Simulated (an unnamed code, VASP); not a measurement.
## One calculation of WS2, two programs

INCAR

```
SYSTEM = WS2
ALGO = Normal ; DIPOL = 0.5 0.5 0.378
EDIFF = 1E-6 ; ENCUT = 400
GGA = PS ; GGA_COMPAT = .FALSE.
IDIPOL = 3 ; ISIF = 2
ISMEAR = 0 ; IVDW = 12
LASPH = .TRUE. ; LCHARG = .FALSE.
LDIPOL = .TRUE. ; LREAL = .FALSE.
LWAVE = .FALSE. ; NBANDS = 20
NELM = 120 ; NELMDL = -8
PREC = Accurate ; SIGMA = 0.04
```

KPOINTS

```
k-points
0
G
  12 12 1
  0 0 0
```

POSCAR

```
WS2
1.0
    3.1524268963      0.0000000000      0.0000000000
   -1.5762134482      2.7300817757      0.0000000000
    0.0000000000      0.0000000000     24.5400000000
S W
2 1
Direct
    0.6666666667      0.3333333333      0.3148368968
    0.6666666667      0.3333333333      0.4419059943
    0.3333333333      0.6666666667      0.3784891922
```

Input for the unnamed code:

```yaml
crystal:
  lattice:
    - [3.1524268963, 0.0, 0.0]
    - [-1.5762134482, 2.7300817757, 0.0]
    - [0.0, 0.0, 24.54]
  atoms:
    - { symbol: S, position: [0.6666666667, 0.3333333333, 0.3148368968] }
    - { symbol: W, position: [0.3333333333, 0.6666666667, 0.3784891922] }
    - { symbol: S, position: [0.6666666667, 0.3333333333, 0.4419059943] }
basis:
  ecutwfc: 420
kpoints:
  mp_grid: { grid: [12, 12, 1] }
hamiltonian:
  xc: pbesol
  dispersion: d3bj
scf:
  occupations: { method: gaussian, width: 0.04 }
  n_extra_bands: 7
  max_iter: 160
output:
  forces: true
  eigenvalues: true
efield:
  axis: 3
  dipole_correction: true
```

Alike in both runs: task single point; functional PBEsol; dispersion D3(BJ); k mesh 12 × 12 × 1; occupations gaussian, width 0.04 eV; no spin polarisation.

|  | VASP | unnamed code |
| --- | --- | --- |
| version | VASP 6.6.1 | unnamed code |
| potentials or method | VASP PAW PBE potentials, release 64 (S, W_sv) | scalar-relativistic, plane waves, PAW |
| plane-wave cutoff (eV) | 400 | 420 |
| valence electrons in the cell | 26 | 26 |

The unnamed code gave:

| Quantity | Value |
| --- | --- |
| gap on the k mesh at the Fermi level (eV) | 1.89 |
| least direct gap on the mesh (eV) | 1.89 |
| rms of the force components (eV/Å) | 0.048 |

**Question.** Which values does VASP return?

**Answer.** gap on the k mesh at the Fermi level (eV): 1.90; least direct gap on the mesh (eV): 1.90; rms of the force components (eV/Å): 0.055.

VASP's potentials were made for PBE, not for PBEsol.

Spin-orbit coupling is off throughout.

Time and hardware:

|  | unnamed code | VASP |
| --- | --- | --- |
| wall time | 9.1 s | not given |
| run on | 2 threads | 1 core |
| processor | Arm Neoverse N1 | Intel Xeon 8259CL |
| launch command | `dft run input.yaml --threads 2 --pin off --max-ram 5120MiB --backend cpu --events-out ev --progress --plain --runs-dir out` | `mpirun -np 1 vasp_std > vasp.out` |

Each time is that of a single run on a host shared with other jobs, which can slow it. A run may also have computed things that aren't shown. The unnamed code was a development build.
